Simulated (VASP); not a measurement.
# TiO (P-62m) in VASP: single point with r2SCAN+U

Aim: the single point of TiO with r2SCAN+U.

Everything below comes from runs of VASP 6.6.1. Logs are shortened: lines on timing, memory, paths and dates and some standing lists are left out, and cuts for length are marked.

## 1. The cell of the first run

It takes space group P-62m (No. 189, hexagonal). The conventional cell has a = 4.989 Å, b = 4.989 Å, c = 2.873 Å, α = 90.00°, β = 90.00°, γ = 120.00°. Ti (site symmetry -6) has 6 O at 2.10 Å and 5 Ti at 2.87 to 2.88 Å within 2.9 Å. Within 2.6 Å of Ti (site symmetry -62m) lie 3 O at 1.97 Å. O (site symmetry m2m) has 5 Ti at 1.97 to 2.10 Å and 4 O at 2.66 Å within 2.7 Å.

## 2. Single point, r2SCAN+U, collinear spin

The input, POSCAR:

```
TiO
1.0
    4.9890877720      0.0000000000      0.0000000000
   -2.4945438860      4.3206767523      0.0000000000
    0.0000000000      0.0000000000      2.8733134400
Ti O
3 3
Direct
    0.6666666700      0.3333333300      0.5000000000
    0.3333333300      0.6666666700      0.5000000000
    0.0000000000      0.0000000000      0.0000000000
    0.6055592400      0.6055592400      0.0000000000
    0.3944407600      0.0000000000      0.0000000000
    0.0000000000      0.3944407600      0.0000000000
```

The input, INCAR.step1:

```
ALGO = Normal ; EDIFF = 1E-4
ENCUT = 520 ; GGA = PE
ISMEAR = 0 ; ISPIN = 2
LASPH = True ; LCHARG = False
LDAU = True ; LDAUJ = 0 0
LDAUL = 2 -1 ; LDAUTYPE = 2
LDAUU = 4 0 ; LMAXMIX = 4
LREAL = False ; LWAVE = True
MAGMOM = 1 1 1 0 0 0 ; NBANDS = 40
NELM = 150 ; PREC = Accurate
SIGMA = 0.1
```

The input, INCAR.step2:

```
ALGO = Normal ; EDIFF = 1E-6
ENCUT = 520 ; ISIF = 2
ISMEAR = 0 ; ISPIN = 2
ISTART = 1 ; LASPH = True
LCHARG = False ; LDAU = True
LDAUJ = 0 0 ; LDAUL = 2 -1
LDAUPRINT = 1 ; LDAUTYPE = 2
LDAUU = 4 0 ; LMAXMIX = 4
LMIXTAU = True ; LORBIT = 11
LREAL = False ; LWAVE = False
MAGMOM = 1 1 1 0 0 0 ; METAGGA = R2SCAN
NBANDS = 40 ; NELM = 150
PREC = Accurate ; SIGMA = 0.1
```

The input, KPOINTS:

```
k-points
0
Gamma
  6 6 6
```

Potentials or basis: VASP PAW PBE potentials, release 64 (Ti_sv, O).

On the command line:

```
$ cat potpaw_PBE.64/Ti_sv/POTCAR potpaw_PBE.64/O/POTCAR > POTCAR
$ cp INCAR.step1 INCAR
$ mpirun -np 1 vasp_std > vasp.out
$ cp INCAR.step2 INCAR
$ mpirun -np 1 vasp_std > vasp.out
```

OUTCAR:

```text
EDIFF = 1E-6
   ENCUT = 520
   ISIF = 2
   ISMEAR = 0
   ISPIN = 2
   ISTART = 1
   LASPH = True
   LORBIT = 11
   LREAL = False
   METAGGA = R2SCAN
   NELM = 150
   PREC = Accurate

 ion  position               nearest neighbor table
   1  0.667  0.333  0.500-   6 2.10   6 2.10   5 2.10   5 2.10   4 2.10   4 2.10   2 2.88   2 2.88
                             2 2.88
   2  0.333  0.667  0.500-   5 2.10   5 2.10   6 2.10   6 2.10   4 2.10   4 2.10   1 2.88   1 2.88
                             1 2.88
   3  0.000  0.000  0.000-   5 1.97   4 1.97   6 1.97
   4  0.606  0.606  0.000-   3 1.97   2 2.10   2 2.10   1 2.10   1 2.10
   5  0.394  0.000  0.000-   3 1.97   2 2.10   2 2.10   1 2.10   1 2.10
   6  0.000  0.394  0.000-   3 1.97   1 2.10   1 2.10   2 2.10   2 2.10

  LATTYP: Found a hexagonal cell.
 ALAT       =     4.9890877720
 C/A-ratio  =     0.5759196012

  Lattice vectors:

 A1 = (   4.9890877720,   0.0000000000,   0.0000000000)
 A2 = (  -2.4945438860,   4.3206767523,   0.0000000000)
 A3 = (   0.0000000000,   0.0000000000,   2.8733134400)

Analysis of symmetry for initial positions (statically):
=====================================================================
 Subroutine PRICEL returns:
 Original cell was already a primitive cell.

 Routine SETGRP: Setting up the symmetry group for a
 hexagonal supercell.

 Subroutine GETGRP returns: Found 12 space group operations
 (whereof 12 operations were pure point group operations)
 out of a pool of 24 trial point group operations.

The static configuration has the point symmetry D_3h.

Analysis of symmetry for dynamics (positions and initial velocities):
=====================================================================
 Subroutine PRICEL returns:
 Original cell was already a primitive cell.

 Routine SETGRP: Setting up the symmetry group for a
 hexagonal supercell.

 Subroutine GETGRP returns: Found 12 space group operations
 (whereof 12 operations were pure point group operations)
 out of a pool of 24 trial point group operations.

The dynamic configuration has the point symmetry D_3h.

Analysis of structural, dynamic, and magnetic symmetry:
=====================================================================
 Subroutine PRICEL returns:
 Original cell was already a primitive cell.

 Routine SETGRP: Setting up the symmetry group for a
 hexagonal supercell.

 Subroutine GETGRP returns: Found 12 space group operations
 (whereof 12 operations were pure point group operations)
 out of a pool of 24 trial point group operations.

The overall configuration has the point symmetry D_3h.

 Subroutine INISYM returns: Found 12 space group operations
 (whereof 12 operations are pure point group operations),
 and found     1 'primitive' translations

----------------------------------------------------------------------------------------

                                     Primitive cell

  volume of cell :      61.9378

  direct lattice vectors                    reciprocal lattice vectors
     4.989087772  0.000000000  0.000000000     0.200437444  0.115722612  0.000000000
    -2.494543886  4.320676752  0.000000000     0.000000000  0.231445224  0.000000000
     0.000000000  0.000000000  2.873313440     0.000000000  0.000000000  0.348030252

  length of vectors
     4.989087772  4.989087772  2.873313440     0.231445224  0.231445224  0.348030252

  position of ions in fractional coordinates (direct lattice)
     0.666666670  0.333333330  0.500000000
     0.333333330  0.666666670  0.500000000
     0.000000000  0.000000000  0.000000000
     0.605559240  0.605559240  0.000000000
     0.394440760  0.000000000  0.000000000
     0.000000000  0.394440760  0.000000000

  ion indices of the primitive-cell ions
   primitive index   ion index
                 1           1
                 2           2
                 3           3
                 4           4
                 5           5
                 6           6

----------------------------------------------------------------------------------------

 KPOINTS: k-points

Automatic generation of k-mesh.
[... 45 lines left out ...]
  0.166667  0.000000  0.500000      6.000000
  0.333333  0.000000  0.500000      6.000000
 [... further k-points ...]
   k-points           NKPTS =     28   k-points in BZ     NKDIM =     28   number of bands    NBANDS=     40
   number of dos      NEDOS =    301   number of ions     NIONS =      6
   total plane-waves  NPLWV =  38400
   dimension x,y,z NGX =    40 NGY =   40 NGZ =   24
   dimension x,y,z NGXF=    80 NGYF=   80 NGZF=   48
   ions per type =               3   3
   NGX,Y,Z   is equivalent  to a cutoff of  13.33, 13.33, 13.89 a.u.
   NGXF,Y,Z  is equivalent  to a cutoff of  26.66, 26.66, 27.77 a.u.
 SYSTEM =  unknown system
   PREC   = accura    normal or accurate (medium, high low for compatibility)
   ISTART =      1    job   : 0-new  1-cont  2-samecut
   ICHARG =      0    charge: 1-file 2-atom 10-const
   ISPIN  =      2    spin polarized calculation?
   LNONCOLLINEAR =      F non collinear calculations
   LSORBIT =      F    spin-orbit coupling
   LASPH  =      T    aspherical Exc in radial PAW
   ENCUT  =  520.0 eV  38.22 Ry    6.18 a.u.   9.28  9.28  5.34*2*pi/ulx,y,z
   NELM   =    150;   NELMIN=  2; NELMDL=  0     # of ELM steps
   EDIFF  = 0.1E-05   stopping-criterion for ELM
   LREAL  =      F    real-space projection
   EDIFFG = 0.1E-04   stopping-criterion for IOM
   NSW    =      0    number of steps for IOM
   IBRION =     -1    ionic relax: 0-MD 1-quasi-New 2-CG
   NFREE  =      0    steps in history (QN), initial steepest desc. (CG)
   ISIF   =      2    stress and relaxation
   ISYM   =      2    0-nonsym 1-usesym 2-fastsym
   POTIM  = 0.5000    time-step for ionic-motion
   TEBEG  =    0.0;   TEEND  =   0.0 temperature during run
   PSTRESS=    0.0 pullay stress
   NELECT =      54.0000    total number of electrons
   NUPDOWN=      -1.0000    fix difference up-down
   EMIN   =  10.00;   EMAX   =-10.00  energy-range for DOS
   EFERMI =   0.00;   METHOD = LEGACY
   ISMEAR =     0;   SIGMA  =   0.10  broadening in eV -4-tet -1-fermi 0-gaus
   EFERMI_NEDOS =   21; number of points for ismear=-14 and -15
   IALGO  =     38    algorithm
   IMIX   =      4    mixing-type and parameters
     AMIX     =   0.40;   BMIX     =  1.00
     AMIX_MAG =   1.60;   BMIX_MAG =  1.00
  volume/ion in A,a.u.               =      10.32        69.66
  Fermi-wavevector in a.u.,A,eV,Ry     =   1.563942  2.955423 33.278709  2.445916
  Thomas-Fermi vector in A             =   2.666639
   LORBIT       =     11    0 simple, 1 ext, 2 COOP (PROOUT), +10 PAW based schemes
 LDA+U is selected, type is set to LDAUTYPE =  2
   angular momentum for each species LDAUL =     2   -1
   U (eV)           for each species LDAUU =   4.0  0.0
   J (eV)           for each species LDAUJ =   0.0  0.0
   METAGGA = R2SCAN    functional components
   LHFCALC =     F    Hartree Fock is set to
   AEXX    =    0.0000 exact exchange contribution
   IVDW    =     0    specifies the selected vdW correction
   LEPSILON=     F    determine dielectric tensor
   LRPA    =     F    only Hartree local field effects (RPA)
 spin polarized calculation
 Gauss-broadening in eV      SIGMA  =   0.10
  energy-cutoff  :      520.00
  volume of cell :       61.94
 maximum number of plane-waves:      1691
 NGX is ok and might be reduce to    40

atom =   1  type =  1  l = 2

 onsite density matrix

spin component  1
[... 83 lines left out ...]
  o =  0.1548  v =  0.0000  0.0000  0.0000  0.0000  0.0000  1.0000  0.0000  0.0000  0.0000  0.0000      0.0000  0.0000  0.0000  0.0000  0.0000  0.0000  0.0000  0.0000  0.0000  0.0000
  o =  0.1548  v =  0.0000  0.0000  0.0000  0.0000  0.0000  0.0000  0.0000 -0.0000 -0.0000  1.0000      0.0000  0.0000  0.0000  0.0000  0.0000  0.0000  0.0000  0.0000  0.0000  0.0000
  o =  0.1548  v =  1.0000  0.0000  0.0000  0.0000  0.0000  0.0000  0.0000  0.0000  0.0000  0.0000      0.0000  0.0000  0.0000  0.0000  0.0000  0.0000  0.0000  0.0000  0.0000  0.0000
  o =  0.1548  v =  0.0000 -0.0000 -0.0000 -0.0000  1.0000  0.0000  0.0000  0.0000  0.0000  0.0000      0.0000  0.0000  0.0000  0.0000  0.0000  0.0000  0.0000  0.0000  0.0000  0.0000
  o =  0.1597  v =  0.0000  0.0000  0.0000  0.0000  0.0000  0.0000  0.0000 -0.0000  1.0000  0.0000      0.0000  0.0000  0.0000  0.0000  0.0000  0.0000  0.0000  0.0000  0.0000  0.0000
  o =  0.1597  v =  0.0000  0.0000  0.0000  0.0000  0.0000  0.0000 -1.0000  0.0000  0.0000  0.0000      0.0000  0.0000  0.0000  0.0000  0.0000  0.0000  0.0000  0.0000  0.0000  0.0000
  o =  0.1598  v =  0.0000  0.0000 -0.0000  1.0000  0.0000  0.0000  0.0000  0.0000  0.0000  0.0000      0.0000  0.0000  0.0000  0.0000  0.0000  0.0000  0.0000  0.0000  0.0000  0.0000
  o =  0.1598  v =  0.0000 -1.0000 -0.0000  0.0000 -0.0000  0.0000  0.0000  0.0000  0.0000  0.0000      0.0000  0.0000  0.0000  0.0000  0.0000  0.0000  0.0000  0.0000  0.0000  0.0000
  o =  0.2848  v =  0.0000  0.0000  0.0000  0.0000  0.0000  0.0000 -0.0000 -1.0000  0.0000 -0.0000      0.0000  0.0000  0.0000  0.0000  0.0000  0.0000  0.0000  0.0000  0.0000  0.0000
  o =  0.2848  v =  0.0000  0.0000 -1.0000  0.0000 -0.0000  0.0000  0.0000  0.0000  0.0000  0.0000      0.0000  0.0000  0.0000  0.0000  0.0000  0.0000  0.0000  0.0000  0.0000  0.0000

 number of electron      54.0000005 magnetization      -0.0000829

 Free energy of the ion-electron system (eV)
  ---------------------------------------------------
  ext. energy  EPLUGINS =         0.00000000
  ---------------------------------------------------
  free energy    TOTEN  =       -64.64548795 eV

  energy without entropy =      -64.64198614  energy(sigma->0) =      -64.64373704

 E-fermi :  11.2335     XC(G=0): -13.3118

 val. band max:       11.0388722853   @ k =   0.1667   0.1667   0.5000
 cond. band min:      11.2753937823   @ k =   0.1667   0.0000   0.1667
 fundamental gap:      0.2365214969
 Fermi energy:        11.2335420944

 spin component 1

 k-point     1 :       0.0000    0.0000    0.0000
  band No.  band energies     occupation
      1     -50.4404      1.00000
      2     -50.3616      1.00000
      3     -50.0497      1.00000
      4     -25.8510      1.00000
      5     -25.8509      1.00000
      6     -25.5921      1.00000
[... 2009 lines left out ...]
     38      14.8947      0.00000
     39      15.3114      0.00000

 [... further k-points ...]

 [bands above 39 left out]

------------------------ aborting loop because EDIFF is reached ----------------------------------------

  FORCE on cell =-STRESS in cart. coord.  units (eV):
  Direction    XX          YY          ZZ          XY          YZ          ZX
  --------------------------------------------------------------------------------------
  -------------------------------------------------------------------------------------
  Total        4.0819364      4.0819364      4.8566281      0.0000000      0.0000000      0.0000000
  in kB      105.5895384    105.5895384    125.6288848      0.0000000      0.0000000      0.0000000
  external PRESSURE =     112.2693205 kB  Pullay stress =       0.0000000 kB

 VOLUME and BASIS-vectors are now :
 -----------------------------------------------------------------------------
  energy-cutoff  :      520.00
  volume of cell :       61.94
      direct lattice vectors                 reciprocal lattice vectors
     4.989087772  0.000000000  0.000000000     0.200437444  0.115722612  0.000000000
    -2.494543886  4.320676752  0.000000000     0.000000000  0.231445224  0.000000000
     0.000000000  0.000000000  2.873313440     0.000000000  0.000000000  0.348030252

 POSITION                                       TOTAL-FORCE (eV/Angst)
 -----------------------------------------------------------------------------------
      2.49454      1.44023      1.43666        -0.000000      0.000000      0.000000
     -0.00000      2.88045      1.43666        -0.000000      0.000000      0.000000
      0.00000      0.00000      0.00000        -0.000000      0.000000      0.000000
      1.51059      2.61643      0.00000        -0.090993     -0.157605      0.000000
      1.96790      0.00000      0.00000         0.181986      0.000000      0.000000
     -0.98395      1.70425      0.00000        -0.090993      0.157605      0.000000
 -----------------------------------------------------------------------------------
    total drift:                               -0.000001     -0.000002      0.000001

  FREE ENERGIE OF THE ION-ELECTRON SYSTEM (eV)
  ---------------------------------------------------
  free  energy   TOTEN  =       -64.6454879469 eV

  energy  without entropy=      -64.6419861376  energy(sigma->0) =      -64.64373704

 total charge

# of ion       s       p       d       tot
------------------------------------------
    1        2.162   6.191   1.813  10.166
    2        2.162   6.191   1.813  10.166
    3        2.204   6.196   1.802  10.203
    4        1.567   3.587   0.000   5.153
    5        1.567   3.587   0.000   5.153
    6        1.567   3.587   0.000   5.153
--------------------------------------------------
tot         11.228  29.338   5.429  45.994

 magnetization (x)

# of ion       s       p       d       tot
------------------------------------------
    1       -0.000  -0.000  -0.000  -0.000
    2       -0.000  -0.000  -0.000  -0.000
    3        0.000   0.000   0.000   0.000
    4        0.000   0.000   0.000   0.000
    5        0.000   0.000   0.000   0.000
    6        0.000   0.000   0.000   0.000
--------------------------------------------------
tot          0.000   0.000  -0.000  -0.000
```

It took 8.7 min on 1 thread of Intel Xeon Platinum 8488C (Sapphire Rapids), shared host; peak memory 0.3 GiB.

Results:

```yaml
Free_energy: -64.6455 eV
Pressure: 11.2 GPa
Largest_force: 0.182 eV/Å
Band_gap_on_the_k_mesh: zero (filled and empty bands overlap)
Net_moment: 0.00 μB per cell
Valence_electrons_inside_the_program's_atomic_spheres: Ti 10.17, 10.20 (each value once); O 5.15
```

Forces on the atoms (eV/Å):
```
Ti   0.000  0.000  0.000
Ti   0.000  0.000  0.000
Ti   0.000  0.000  0.000
O   -0.091 -0.158  0.000
O    0.182  0.000  0.000
O   -0.091  0.158  0.000
```

Eigenvalues of the final occupation matrices:
```tsv
site	spin	trace	eigenvalues
site 1 d	1	0.92	0.11 0.11 0.20 0.20 0.31
site 1 d	2	0.92	0.11 0.11 0.20 0.20 0.31
site 2 d	1	0.92	0.11 0.11 0.20 0.20 0.31
site 2 d	2	0.92	0.11 0.11 0.20 0.20 0.31
site 3 d	1	0.91	0.15 0.15 0.16 0.16 0.28
site 3 d	2	0.91	0.15 0.15 0.16 0.16 0.28
```

Caveat: the k points lie up to 0.36 Å⁻¹ apart, too coarse for converged energies and pressures of a metal; the PAW data sets were made with another functional, which shifts forces and pressure a little.

The gap in the log of VASP goes by the Fermi energy; the results here count the filled bands.